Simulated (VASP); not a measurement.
Crystal: TePb (rocksalt type).

```xyz
2
Lattice="0.0000 3.0854 3.0854 3.0854 0.0000 3.0854 3.0854 3.0854 0.0000" Properties=species:S:1:pos:R:3 pbc="T T T"
Pb    0.0000    0.0000    0.0000
Te    3.0854    3.0854    3.0854
```

```yaml
Program: VASP 6.6.1
Task: relaxation of cell and atoms
Functional: PBE
Potentials_or_basis: VASP PAW PBE potentials, release 64 (Pb_d, Te)
Cutoff: 600 eV
k_mesh: 11 × 11 × 11
Occupations: fermi-dirac, width 0.1 eV
Spin: no spin polarisation
```

At the start: pressure 11.0 GPa; volume 29.37 Å³/atom.

How do energy, volume and symmetry change on relaxing?

Over 5 steps the energy falls by 174.7 meV/atom and the volume is 35.39 Å³/atom (+20.5 %); space group Fm-3m (No. 225, to 0.1 Å) before and after.

The path:
```
step  energy change (eV)  largest force (eV/Å)  pressure (GPa)  volume (Å³)
   1              0.0000                0.0000           11.02        58.74
   2             -0.2821                0.0000           -2.89        77.65
   3             -0.3494                0.0000            0.05        70.71
   4             -0.3494                0.0000           -0.09        70.96
   5             -0.3494                0.0000            0.01        70.78
```

Final structure:
```
Pb Te
1.0
     0.00000    3.28316    3.28316
     3.28316    0.00000    3.28316
     3.28316    3.28316    0.00000
Pb Te
1 1
Cartesian
  3.2832 0.0000 3.2832
  3.2832 3.2832 3.2832
```

Caveat: the volume moved by over 15 % at a fixed basis, so the end points are rough.

The PBE cell relaxation behind this (2 atoms in its input) took 4 min of wall time on one MPI rank of Intel Xeon Platinum 8259CL (Skylake/Cascade Lake). Launch command: `mpirun -np 1 vasp_std > vasp.out`. The host was shared with other jobs, which can slow a run.
